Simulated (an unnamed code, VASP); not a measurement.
## Two plane-wave programs on LiW3

Contents of INCAR:

```
SYSTEM = LiW3
PREC = Accurate
ENCUT = 520
EDIFF = 1E-6
ISMEAR = 0
SIGMA = 0.1
LREAL = .False.
LASPH = .True.
NELM = 60
ALGO = Normal
ISIF = 2
LWAVE = .False.
LCHARG = .False.
GGA = PE
NBANDS = 30
```

The input KPOINTS:

```
regular mesh
0
Gamma
  6 6 4
  0 0 0
```

POSCAR

```
LiW3
1.0
    2.9959521400      0.0000000000      0.0000000000
    0.0000000000      2.9959521400      0.0000000000
    0.0000000000      0.0000000000      6.7467253100
Li W
1 3
Direct
    0.5000000000      0.5000000000      0.0000000000
    0.5000000000      0.5000000000      0.6494944900
    0.5000000000      0.5000000000      0.3505055100
    0.0000000000      0.0000000000      0.5000000000
```

Input for the unnamed code:

```yaml
crystal:
  lattice:
    - [2.99595214, 0.0, 0.0]
    - [0.0, 2.99595214, 0.0]
    - [0.0, 0.0, 6.74672531]
  atoms:
    - { symbol: Li, position: [0.5, 0.5, 0.0] }
    - { symbol: W, position: [0.5, 0.5, 0.64949449] }
    - { symbol: W, position: [0.5, 0.5, 0.35050551] }
    - { symbol: W, position: [0.0, 0.0, 0.5] }
basis:
  ecutwfc: 420
kpoints:
  mp_grid: { grid: [6, 6, 4] }
hamiltonian:
  xc: pbe
scf:
  occupations: { method: gaussian, width: 0.1 }
  lower_state_search: "off"
output:
  forces: true
  stress: true
  eigenvalues: true
```

Alike in both runs: task single point; functional PBE; k mesh 6 × 6 × 4; occupations gaussian, width 0.1 eV; no spin polarisation.

|  | VASP | unnamed code |
| --- | --- | --- |
| version | VASP 6.6.1 | unnamed code |
| potentials or method | VASP PAW PBE potentials, release 64 (Li_sv, W_sv) | scalar-relativistic, plane waves, PAW |
| plane-wave cutoff (eV) | 520 | 420 |
| valence electrons in the cell | 45 | 45 |

VASP gave:

* gap on the k mesh at the Fermi level (eV): none
* rms of the force components (eV/Å): 9.167

Q: What did the unnamed code give for the same quantities?

A: gap on the k mesh at the Fermi level (eV): none; rms of the force components (eV/Å): 8.434.

Atom by atom the forces differ by 0.732 eV/Å (rms over components). A gap of «none» marks a metal or a gap that the smearing closes.

Neither program's run includes spin-orbit coupling. Noted on VASP's run: the cutoff is under 1.25 times that of the potentials, so the pressure is a little rough.

Time and hardware:

|  | unnamed code | VASP |
| --- | --- | --- |
| wall time | 2.2 s | not given |
| run on | 1 thread | 1 core |
| processor | Intel Xeon Platinum 8581C (Emerald Rapids) | Intel Xeon 8259CL |
| launch command | `dft run input.yaml --threads 1 --pin off --max-ram 2560MiB --backend cpu --events-out ev --progress --plain --runs-dir out` | `mpirun -np 1 vasp_std > vasp.out` |

Each time is that of a single run on a shared host, so it is rough. A time includes anything else that the run computed. The unnamed code was a development build. These times show the scale of the cost.
